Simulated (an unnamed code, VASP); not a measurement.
## YbAl2H in VASP and in the unnamed code

```
Yb H Al
1.0
     3.99149    0.00000    0.00000
     1.99575   -4.88489    0.00000
     0.00000    0.00000   -6.74173
Yb H Al
2 2 4
Direct
  0.43590 0.12820 0.75000
  0.56410 0.87180 0.25000
  0.71440 0.57120 0.75000
  0.28560 0.42880 0.25000
  0.15100 0.69800 0.94600
  0.84900 0.30200 0.44600
  0.84900 0.30200 0.05400
  0.15100 0.69800 0.55400
```

Alike in both runs: task single point; functional PBE; k mesh 5 × 5 × 3; collinear spin; Hubbard terms Yb f U = 6.48 eV.

|  | VASP | unnamed code |
| --- | --- | --- |
| version | VASP 6.6.1 | unnamed code |
| potentials or method | VASP PAW PBE potentials, release 64 (Yb, H, Al) | PAW plane waves |
| plane-wave cutoff (eV) | 600 | 420 |
| occupations | fermi-dirac, width 0.1 eV | fermi-dirac |
| valence electrons in the cell | 62 | 62 |

|  | VASP | unnamed code | unnamed code less VASP |
| --- | --- | --- | --- |
| pressure (GPa) | 8.0 | 4.7 | -3.20 |
| traceless stress, the component that is largest in VASP (GPa) | 7.54 | 7.62 | +0.074 |
| rms of the force components (eV/Å) | 0.283 | 0.285 | +0.0022 |

The programs project onto different local orbitals, so the same U acts differently, and such runs can settle in different states. Atom by atom the forces differ by 0.005 eV/Å (rms over components). The unnamed code's warnings: filled band counts differ across k points, no starting moments.

Neither program's run includes spin-orbit coupling.
